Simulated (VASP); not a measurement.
# SiO2 (P1) in VASP: notebook, part 2 of 2

VASP 6.6.1. Earlier steps stand in the parts before.

## (4) Single point, PBEsol

INCAR

```
PREC = Accurate
ENCUT = 520
EDIFF = 1E-6
ISMEAR = 0
SIGMA = 0.02
LREAL = F
LASPH = T
NELM = 100
ALGO = Normal
ISIF = 2
LWAVE = F
LCHARG = F
GGA = PS
NBANDS = 25
```

KPOINTS

```
Automatic mesh
0
Gamma
  4 4 6
```

POSCAR

```
SiO2
1.0
   -2.3885848797      2.4146137571      3.7697606263
    2.3704856368     -2.3478870885      3.7159729780
    2.4211115729      2.3804137817     -3.7274496093
Si O
2 4
Direct
   -0.0307515946     -0.0022305666     -0.0007496808
    0.7266070421      0.2897720004      0.5390523173
    0.9500067252      0.6383290985      0.8484468233
    0.3664321211      0.2330867362      0.3625046623
    0.7375185214      0.1218099156      0.1393711296
    0.8822663358      0.0196771364      0.6449320950
```

Potentials or basis: VASP PAW PBE potentials, release 64 (Si, O).

The run is started by

```sh
$ cat potpaw_PBE.64/Si/POTCAR potpaw_PBE.64/O/POTCAR > POTCAR
$ mpirun -np 1 vasp_std > vasp.out
```

OUTCAR:

```text
PREC = Accurate
   ENCUT = 520
   EDIFF = 1E-6
   ISMEAR = 0
   LREAL = F
   LASPH = T
   NELM = 100
   ISIF = 2
   GGA = PS

 ion  position               nearest neighbor table
   1  0.969  0.998  0.999-   3 1.51   5 1.60   6 1.65   4 1.70   2 2.87   2 3.03   2 3.11
   2  0.727  0.290  0.539-   4 1.50   3 1.50   6 1.68   5 1.74   1 2.87   1 3.03   1 3.11
   3  0.950  0.638  0.848-   2 1.50   1 1.51
   4  0.366  0.233  0.363-   2 1.50   1 1.70
   5  0.738  0.122  0.139-   1 1.60   2 1.74
   6  0.882  0.020  0.645-   1 1.65   2 1.68

[... 883 lines left out ...]
  -------------------------------------------------------------------------------------
  Total        6.5956575      3.5670261      5.3199825     -2.3990410      2.8874627      6.8034951
  in kB      122.8993812     66.4657464     99.1292479    -44.7022381     53.8031850    126.7720984
  external PRESSURE =      96.1647918 kB  Pullay stress =       0.0000000 kB

 VOLUME and BASIS-vectors are now :
 -----------------------------------------------------------------------------
  energy-cutoff  :      520.00
  volume of cell :       85.98
      direct lattice vectors                 reciprocal lattice vectors
    -2.388584880  2.414613757  3.769760626    -0.001092322  0.207394354  0.131736119
     2.370485637 -2.347887088  3.715972978     0.209037566 -0.002601421  0.134116048
     2.421111573  2.380413782 -3.727449609     0.207289229  0.207155117 -0.001345358

 POSITION                                       TOTAL-FORCE (eV/Angst)
 -----------------------------------------------------------------------------------
      2.46936      2.37634      3.63686         4.048787     -0.756266      4.454499
      0.25644      2.35729      1.80663        -8.062367      2.042811     -0.155861
      1.29816      2.81483      2.79077        -0.397887      3.003328     -0.023293
      0.55494      1.20044      0.89629         1.256639     -4.190139     -3.785693
     -1.13544      1.82659      2.71341         1.602331      0.292396     -0.249934
     -0.49927      3.61934      0.99510         1.552498     -0.392130     -0.239718
 -----------------------------------------------------------------------------------
    total drift:                                0.000560      0.000331     -0.000035

  FREE ENERGIE OF THE ION-ELECTRON SYSTEM (eV)
  ---------------------------------------------------
  free  energy   TOTEN  =       -48.0732360811 eV

  energy  without entropy=      -48.0732360811  energy(sigma->0) =      -48.07323608
```

OSZICAR:

```text
N       E                     dE             d eps       ncg     rms          rms(c)
DAV:   1     0.175866347824E+03    0.17587E+03   -0.16286E+04  2600   0.115E+03
DAV:   2    -0.424946467148E+02   -0.21836E+03   -0.20858E+03  3585   0.274E+02
DAV:   3    -0.543109644244E+02   -0.11816E+02   -0.11766E+02  3455   0.658E+01
DAV:   4    -0.544262037777E+02   -0.11524E+00   -0.11519E+00  3127   0.738E+00
DAV:   5    -0.544276137256E+02   -0.14099E-02   -0.14097E-02  3485   0.801E-01    0.216E+01
DAV:   6    -0.481852086212E+02    0.62424E+01   -0.18727E+01  3224   0.276E+01    0.112E+01
DAV:   7    -0.481020297579E+02    0.83179E-01   -0.71490E-01  3292   0.479E+00    0.379E+00
DAV:   8    -0.480681579722E+02    0.33872E-01   -0.46706E-02  3405   0.176E+00    0.147E+00
DAV:   9    -0.480708514790E+02   -0.26935E-02   -0.22479E-02  2941   0.115E+00    0.289E-01
DAV:  10    -0.480723616551E+02   -0.15102E-02   -0.14893E-03  3195   0.280E-01    0.124E-01
DAV:  11    -0.480731331737E+02   -0.77152E-03   -0.53941E-04  2860   0.154E-01    0.316E-02
DAV:  12    -0.480731975332E+02   -0.64359E-04   -0.61105E-05  3336   0.734E-02    0.112E-02
DAV:  13    -0.480732326424E+02   -0.35109E-04   -0.27931E-05  2814   0.343E-02    0.130E-02
DAV:  14    -0.480732359332E+02   -0.32908E-05   -0.57721E-06  3344   0.187E-02    0.586E-03
DAV:  15    -0.480732360811E+02   -0.14781E-06   -0.52388E-07  2262   0.659E-03
   1 F= -.48073236E+02 E0= -.48073236E+02  d E =-.507289E-31
```

stdout:

```text
POSCAR found type information on POSCAR SiO
 POSCAR found :  2 types and       6 ions
 scaLAPACK will be used
 -----------------------------------------------------------------------------
|                                                                             |
|                                                                             |
|     You enforced a specific xc type in the INCAR file but a different       |
|     I HOPE YOU KNOW WHAT YOU ARE DOING!                                     |
|                                                                             |
 -----------------------------------------------------------------------------

 LDA part: xc-table for (Slater+PW92), standard interpolation
 POSCAR, INCAR and KPOINTS ok, starting setup
 FFT: planning ... GRIDC
 FFT: planning ... GRID_SOFT
 FFT: planning ... GRID
 WAVECAR not read
 entering main loop
```

It took 1.7 min on 1 thread of Intel Xeon Platinum 8488C (Sapphire Rapids), shared host; peak memory 0.27 GiB.

Results:

```
Free energy            : -48.0732 eV
Pressure               : 9.6 GPa
Largest force          : 8.319 eV/Å
Band gap on the k mesh : 5.60 eV, direct
```

Forces in eV/Å, atoms in the order of the input:
```
Si   4.049 -0.756  4.454
Si  -8.062  2.043 -0.156
O   -0.398  3.003 -0.023
O    1.257 -4.190 -3.786
O    1.602  0.292 -0.250
O    1.552 -0.392 -0.240
```

Levels at points of the mesh, in eV from the valence-band top:
```csv
k point,band 13,band 14,band 15,band 16,band 17,band 18,band 19,band 20
"(0.00, 0.00, 0.00)",-1.53,-0.77,-0.06,0.00,5.60,8.28,10.32,10.63
"(0.50, 0.00, 0.00)",-1.55,-0.90,-0.30,-0.10,7.72,9.01,9.33,9.95
"(0.00, 0.50, 0.00)",-1.79,-0.61,-0.20,-0.11,7.87,8.71,9.69,10.40
"(0.50, 0.50, 0.00)",-1.29,-1.07,-0.44,-0.03,8.61,8.97,9.49,10.01
"(0.00, 0.00, 0.50)",-1.01,-0.73,-0.55,-0.25,8.58,8.99,9.64,10.29
"(0.50, 0.00, 0.50)",-1.17,-1.03,-0.78,-0.14,7.69,8.94,9.05,9.72
"(0.00, 0.50, 0.50)",-1.25,-0.92,-0.43,-0.28,8.01,8.14,9.66,10.07
"(0.50, 0.50, 0.50)",-1.55,-1.21,-0.34,-0.16,8.08,8.66,9.86,10.14
```

Caveat: the PAW data sets were made with another functional, which shifts forces and pressure a little. PBEsol gaps usually lie below the measured ones, often by a third to a half.

## (5) Single point, PBEsol

INCAR

```
SYSTEM = SiO2
PREC = Accurate
ENCUT = 520
EDIFF = 1E-7
ISMEAR = 0
SIGMA = 0.02
LREAL = .False.
LASPH = .True.
NELM = 60
ALGO = Normal
ISIF = 2
LWAVE = .False.
LCHARG = .False.
GGA = PS
NBANDS = 25
```

KPOINTS

```
Automatic mesh
0
Gamma
  6 6 6
  0 0 0
```

POSCAR is that of step 4.

The run is started by

```sh
$ cat potpaw_PBE.64/Si/POTCAR potpaw_PBE.64/O/POTCAR > POTCAR
$ mpirun -np 1 vasp_std > vasp.out
```

Wall time 4.2 min (1 thread of Intel Xeon Platinum 8488C (Sapphire Rapids), shared host); peak memory 0.34 GiB.

The run converged. Its results:

```yaml
Free_energy: -48.0732 eV
Pressure: 9.6 GPa
Largest_force: 8.318 eV/Å
Band_gap_on_the_k_mesh: 5.60 eV, direct
```

Forces on the atoms (eV/Å):
```
Si   4.049 -0.756  4.454
Si  -8.062  2.043 -0.156
O   -0.398  3.003 -0.024
O    1.257 -4.190 -3.785
O    1.602  0.292 -0.250
O    1.552 -0.392 -0.240
```

Stress tensor (GPa, compression positive):
```
12.29 -4.47 12.68
-4.47  6.65  5.38
12.68  5.38  9.91
```

Levels at points of the mesh, in eV from the valence-band top:
| k point | band 12 | band 13 | band 14 | band 15 | band 16 | band 17 | band 18 | band 19 | band 20 | band 21 |
| --- | --- | --- | --- | --- | --- | --- | --- | --- | --- | --- |
| (0.00, 0.00, 0.00) | -1.68 | -1.53 | -0.77 | -0.06 | 0.00 | 5.60 | 8.28 | 10.32 | 10.63 | 10.84 |
| (0.50, 0.00, 0.00) | -1.85 | -1.55 | -0.90 | -0.30 | -0.10 | 7.72 | 9.01 | 9.33 | 9.95 | 10.87 |
| (0.00, 0.50, 0.00) | -2.09 | -1.79 | -0.61 | -0.20 | -0.11 | 7.87 | 8.71 | 9.69 | 10.40 | 10.54 |
| (0.50, 0.50, 0.00) | -1.99 | -1.29 | -1.07 | -0.44 | -0.03 | 8.61 | 8.97 | 9.49 | 10.01 | 10.47 |
| (0.00, 0.00, 0.50) | -2.38 | -1.01 | -0.73 | -0.55 | -0.25 | 8.58 | 8.99 | 9.64 | 10.29 | 10.88 |
| (0.50, 0.00, 0.50) | -1.56 | -1.17 | -1.03 | -0.78 | -0.14 | 7.69 | 8.94 | 9.05 | 9.72 | 11.14 |
| (0.00, 0.50, 0.50) | -1.80 | -1.25 | -0.92 | -0.43 | -0.28 | 8.01 | 8.14 | 9.66 | 10.07 | 10.75 |
| (0.50, 0.50, 0.50) | -2.16 | -1.55 | -1.21 | -0.34 | -0.16 | 8.08 | 8.66 | 9.86 | 10.14 | 11.50 |

Caveat: the PAW data sets were made with another functional, which shifts forces and pressure a little. Expect the measured gap to be larger: semilocal functionals such as PBEsol lack the derivative discontinuity.

## (6) Single point, PBEsol (atoms moved at random and the cell strained at random)

INCAR

```
SYSTEM = SiO2
PREC = Accurate
ENCUT = 520
EDIFF = 1E-7
ISMEAR = 0
SIGMA = 0.02
LREAL = .FALSE.
LASPH = .TRUE.
NELM = 100
ALGO = Normal
ISIF = 2
LWAVE = .FALSE.
LCHARG = .FALSE.
GGA = PS
NBANDS = 25
```

KPOINTS

```
regular mesh
0
G
  6 6 8
  0 0 0
```

POSCAR is that of step 5.

Potentials or basis: VASP PAW PBE potentials, release 64 (Si, O).

The run is started by

```sh
$ cat potpaw_PBE.64/Si/POTCAR potpaw_PBE.64/O/POTCAR > POTCAR
$ mpirun -np 1 vasp_std > vasp.out
```

Wall time 5.8 min (1 thread of Intel Xeon Platinum 8488C (Sapphire Rapids), shared host); peak memory 0.39 GiB.

It converged, with:

| Item | Value |
| --- | --- |
| Free energy | -48.0732 eV |
| Pressure | 9.6 GPa |
| Largest force | 8.318 eV/Å |
| Band gap on the k mesh | 5.60 eV, direct |

Forces on the atoms (eV/Å):
```
Si   4.049 -0.756  4.454
Si  -8.062  2.043 -0.156
O   -0.398  3.003 -0.024
O    1.257 -4.190 -3.785
O    1.602  0.292 -0.250
O    1.552 -0.392 -0.240
```

Stress tensor (GPa, compression positive):
```
12.29 -4.47 12.68
-4.47  6.65  5.38
12.68  5.38  9.91
```

Levels at points of the mesh, in eV from the valence-band top:
| k point | band 12 | band 13 | band 14 | band 15 | band 16 | band 17 | band 18 | band 19 | band 20 | band 21 |
| --- | --- | --- | --- | --- | --- | --- | --- | --- | --- | --- |
| (0.00, 0.00, 0.00) | -1.68 | -1.53 | -0.77 | -0.06 | 0.00 | 5.60 | 8.28 | 10.32 | 10.63 | 10.84 |
| (0.50, 0.00, 0.00) | -1.85 | -1.55 | -0.90 | -0.30 | -0.10 | 7.72 | 9.01 | 9.33 | 9.95 | 10.87 |
| (0.00, 0.50, 0.00) | -2.09 | -1.79 | -0.61 | -0.20 | -0.11 | 7.87 | 8.71 | 9.69 | 10.40 | 10.54 |
| (0.50, 0.50, 0.00) | -1.99 | -1.29 | -1.07 | -0.44 | -0.03 | 8.61 | 8.97 | 9.49 | 10.01 | 10.47 |
| (0.00, 0.00, 0.50) | -2.38 | -1.01 | -0.73 | -0.55 | -0.25 | 8.58 | 8.99 | 9.64 | 10.29 | 10.88 |
| (0.50, 0.00, 0.50) | -1.56 | -1.17 | -1.03 | -0.78 | -0.14 | 7.69 | 8.94 | 9.05 | 9.72 | 11.14 |
| (0.00, 0.50, 0.50) | -1.80 | -1.25 | -0.92 | -0.43 | -0.28 | 8.01 | 8.14 | 9.66 | 10.07 | 10.75 |
| (0.50, 0.50, 0.50) | -2.16 | -1.55 | -1.21 | -0.34 | -0.16 | 8.08 | 8.66 | 9.86 | 10.14 | 11.50 |

Caveat: the cell differs from its parent crystal (atoms moved at random and the cell strained at random); the PAW data sets were made with another functional, which shifts forces and pressure a little. A k mesh can miss the band edges.

## (7) Summary

| k mesh | gap on the mesh (eV) | pressure (GPa) | largest force (eV/Å) |
| --- | --- | --- | --- |
| 2 × 2 × 4 | 5.60 | 9.6 | 8.32 |
| 4 × 4 × 4 | 5.60 | 9.6 | 8.32 |
| 4 × 4 × 6 | 5.60 | 9.6 | 8.32 |
| 6 × 6 × 6 | 5.60 | 9.6 | 8.32 |
| 6 × 6 × 8 | 5.60 | 9.6 | 8.32 |

Alike in all rows: task single point; level PBEsol; potentials or basis VASP PAW PBE potentials, release 64 (Si, O); no spin polarisation; cell as given; cutoff (eV) 520; smearing gaussian 0.02 eV.

Caveats: some runs use coarse meshes; the PAW data sets were made with another functional, which shifts forces and pressure a little.

Total energies depend on the potentials used, so only differences within one code and one set of settings carry meaning.
